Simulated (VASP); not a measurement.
# CdSe (P6_3mc) in VASP: further runs, part 2 of 2

VASP 6.6.1.

**3. Vibrations by perturbation theory, PBEsol**

This run uses another cell than the first one, of 28.14 Å³/atom.

The input, INCAR:

```
SYSTEM = CdSe
ALGO = Normal
EDIFF = 1E-8
ENCUT = 500
GGA = PS
GGA_COMPAT = .FALSE.
IBRION = 8
ISIF = 2
ISMEAR = 0
LASPH = .TRUE.
LCHARG = .TRUE.
LEPSILON = .TRUE.
LREAL = .FALSE.
LWAVE = .FALSE.
NELM = 120
NSW = 1
PREC = Accurate
SIGMA = 0.01
```

The input, KPOINTS:

```
k-points
0
G
  6 6 4
  0 0 0
```

The input, POSCAR:

```
CdSe
1.0
    4.3029324054      0.0000000000      0.0000000000
   -2.1514662027      3.7264487738      0.0000000000
    0.0000000000      0.0000000000      7.0189897929
Cd Se
2 2
Direct
    0.3333333333      0.6666666667      0.0046040563
    0.6666666667      0.3333333333      0.5046040563
    0.3333333333      0.6666666667      0.3803959437
    0.6666666667      0.3333333333      0.8803959437
```

Potentials or basis: VASP PAW PBE potentials, release 64 (Cd, Se).

Run with:

```console
cat potpaw_PBE.64/Cd/POTCAR potpaw_PBE.64/Se/POTCAR > POTCAR
mpirun -np 1 vasp_std > vasp.out
```

OUTCAR:

```text
SYSTEM = CdSe
   EDIFF = 1E-8
   ENCUT = 500
   GGA = PS
   IBRION = 8
   ISIF = 2
   ISMEAR = 0
   LASPH = .TRUE.
   LEPSILON = .TRUE.
   LREAL = .FALSE.
   NELM = 120
   NSW = 1
   PREC = Accurate

 ion  position               nearest neighbor table
   1  0.333  0.667  0.005-   4 2.63   4 2.63   4 2.63   3 2.64
   2  0.667  0.333  0.505-   3 2.63   3 2.63   3 2.63   4 2.64
   3  0.333  0.667  0.380-   2 2.63   2 2.63   2 2.63   1 2.64
   4  0.667  0.333  0.880-   1 2.63   1 2.63   1 2.63   2 2.64

  LATTYP: Found a hexagonal cell.
 ALAT       =     4.3029324054
 C/A-ratio  =     1.6312107957

  Lattice vectors:

 A1 = (   4.3029324054,   0.0000000000,   0.0000000000)
 A2 = (  -2.1514662027,   3.7264487738,   0.0000000000)
 A3 = (   0.0000000000,   0.0000000000,   7.0189897929)

Analysis of symmetry for initial positions (statically):
=====================================================================
 Subroutine PRICEL returns:
 Original cell was already a primitive cell.

 Routine SETGRP: Setting up the symmetry group for a
 hexagonal supercell.

 Subroutine GETGRP returns: Found 12 space group operations
[... 830 lines left out ...]
  x     0.00000     0.00000     0.00000     6.41823    -0.00000     3.97519
  y     6.41823    -6.41823     0.00000     0.00000     3.61396     0.00000
  z     3.78805     3.78805    -7.28765     0.00000    -0.00000     0.00000

 SECOND DERIVATIVES (NOT SYMMETRIZED)
 ------------------------------------
               1X          1Y          1Z          2X          2Y          2Z          3X          3Y          3Z          4X          4Y          4Z
  1X    -4.863074    0.000000    0.000000   -0.158465    0.000000   -0.000000    0.079708    0.000000    0.000000    4.941831   -0.000000    0.000000
  1Y     0.000000   -4.863074    0.000000    0.000000   -0.158465    0.000000   -0.000000    0.079708    0.000000   -0.000000    4.941831    0.000000
  1Z     0.000000    0.000000   -6.042693    0.000000   -0.000000    1.289053    0.000000   -0.000000    3.609749    0.000000    0.000000    1.143891
  2X    -0.158465    0.000000    0.000000   -4.863074    0.000000   -0.000000    4.941831   -0.000000   -0.000000    0.079708    0.000000   -0.000000
  2Y     0.000000   -0.158465    0.000000    0.000000   -4.863074   -0.000000   -0.000000    4.941831   -0.000000   -0.000000    0.079708    0.000000
  2Z    -0.000000    0.000000    1.289053    0.000000   -0.000000   -6.042693    0.000000    0.000000    1.143891    0.000000    0.000000    3.609749
  3X     0.079551    0.000000    0.000000    4.941698   -0.000000    0.000000   -5.421965    0.000000    0.000000    0.400716   -0.000000    0.000000
  3Y     0.000000    0.079551    0.000000   -0.000000    4.941698    0.000000    0.000000   -5.421965    0.000000   -0.000000    0.400716    0.000000
  3Z     0.000000    0.000000    3.611943    0.000000   -0.000000    1.159507    0.000000    0.000000   -6.980245    0.000000    0.000000    2.208795
  4X     4.941698   -0.000000    0.000000    0.079551    0.000000    0.000000    0.400716   -0.000000   -0.000000   -5.421965    0.000000    0.000000
  4Y     0.000000    4.941698    0.000000    0.000000    0.079551   -0.000000    0.000000    0.400716   -0.000000    0.000000   -5.421965    0.000000
  4Z     0.000000    0.000000    1.159507    0.000000    0.000000    3.611943   -0.000000    0.000000    2.208795   -0.000000    0.000000   -6.980245

 Eigenvectors and eigenvalues of the dynamical matrix
 ----------------------------------------------------

   1 f  =    5.578780 THz    35.052509 2PiTHz  186.088071 cm-1    23.071970 meV
             X         Y         Z           dx          dy          dz
     -0.000000  2.484299  0.032316     0.000000    0.000000    0.273916
      2.151466  1.242150  3.541811    -0.000000   -0.000000   -0.273916
     -0.000000  2.484299  2.669995     0.000000    0.000000   -0.651897
      2.151466  1.242150  6.179490    -0.000000   -0.000000    0.651897
[... 71 lines left out ...]
  12 f/i=    0.004611 THz     0.028969 2PiTHz    0.153793 cm-1     0.019068 meV
             X         Y         Z           dx          dy          dz
     -0.000000  2.484299  0.032316    -0.000000    0.000000   -0.542358
      2.151466  1.242150  3.541811    -0.000000    0.000000   -0.542358
     -0.000000  2.484299  2.669995    -0.000000    0.000000   -0.453705
      2.151466  1.242150  6.179490    -0.000000    0.000000   -0.453705

--------------------------------------------------------------------------------------------------------

 MACROSCOPIC STATIC DIELECTRIC TENSOR IONIC CONTRIBUTION
 ------------------------------------------------------
           3.650763    -0.000000     0.000000
          -0.000000     3.650763     0.000000
           0.000000     0.000000     4.092127
 ------------------------------------------------------

 ELASTIC MODULI CONTR FROM IONIC RELAXATION (kBar)
 Direction    XX          YY          ZZ          XY          YZ          ZX
 --------------------------------------------------------------------------------
 XX        -287.4742    116.0228    164.9422      0.0000     -0.0000      0.0000
 YY         116.0228   -287.4742    164.9422     -0.0000      0.0000     -0.0000
 ZZ         164.9422    164.9422   -317.3605      0.0000      0.0000      0.0000
 XY           0.0000     -0.0000      0.0000   -201.7485     -0.0000     -0.0000
 YZ          -0.0000     -0.0000      0.0000     -0.0000    -79.9428      0.0000
 ZX           0.0000     -0.0000      0.0000      0.0000      0.0000    -85.6878
 --------------------------------------------------------------------------------

 PIEZOELECTRIC TENSOR IONIC CONTR  for field in x, y, z        (C/m^2)
          XX          YY          ZZ          XY          YZ          ZX
  --------------------------------------------------------------------------------
  x     0.00000    -0.00000     0.00000    -0.00000     0.00000    -0.52629
  y     0.00000     0.00000     0.00000    -0.00000    -0.50834     0.00000
  z    -0.55732    -0.55732     1.07232    -0.00000    -0.00000    -0.00000
```

OSZICAR:

```text
N       E                     dE             d eps       ncg     rms          rms(c)
DAV:   1     0.237480681835E+03    0.23748E+03   -0.17105E+04   924   0.144E+03
DAV:   2    -0.231857493610E+00   -0.23771E+03   -0.23318E+03  1026   0.342E+02
DAV:   3    -0.129967168624E+02   -0.12765E+02   -0.12723E+02  1116   0.799E+01
[... 214 lines left out ...]
RMM:   7    -0.973590458123E-01   -0.20017E-05   -0.20007E-07  1755   0.896E-04    0.250E-04
RMM:   8    -0.973589995795E-01    0.46233E-07   -0.20108E-07  1766   0.275E-04    0.824E-05
RMM:   9    -0.973590181114E-01   -0.18532E-07   -0.14532E-07  1704   0.136E-04    0.194E-05
RMM:  10    -0.973590016302E-01    0.16481E-07   -0.34159E-08  1775   0.419E-05    0.662E-06
RMM:  11    -0.973590214811E-01   -0.19851E-07   -0.56287E-10  1738   0.157E-05    0.237E-06
RMM:  12    -0.973590260205E-01   -0.45393E-08    0.13581E-08  1487   0.798E-06    0.578E-07
 Linear response finished
```

Run time: 34 min. Hardware: 1 thread of Oxide Virtual Turin-like, shared host; peak memory 0.53 GiB.

Results:

| Item | Value |
| --- | --- |
| Electronic dielectric tensor (diagonal) | 17.49, 17.49, 15.69 |
| Born charges (mean of the diagonal) | Cd +2.41; Se -2.41 e |
| Highest phonon frequency at Γ, LO-TO splitting left out | 186 cm⁻¹ |

Phonon frequencies in cm⁻¹ (negative: imaginary):
```tsv
q point	frequencies
(0.000, 0.000, 0.000)	0 0 0 32 32 121 167 172 172 174 174 186
```

Electronic dielectric tensor:
```
17.49  0.00  0.00
 0.00 17.49  0.00
 0.00  0.00 15.69
```

Born effective charge tensors (e):
atom 1, Cd
```
2.39 0.00 0.00
0.00 2.39 0.00
0.00 0.00 2.46
```
atom 2, Cd
```
2.39 0.00 0.00
0.00 2.39 0.00
0.00 0.00 2.46
```
atom 3, Se
```
-2.39  0.00  0.00
 0.00 -2.39  0.00
 0.00  0.00 -2.46
```
atom 4, Se
```
-2.39  0.00  0.00
 0.00 -2.39  0.00
 0.00  0.00 -2.46
```

Caveat: the PAW data sets were made with another functional, which shifts forces and pressure a little.
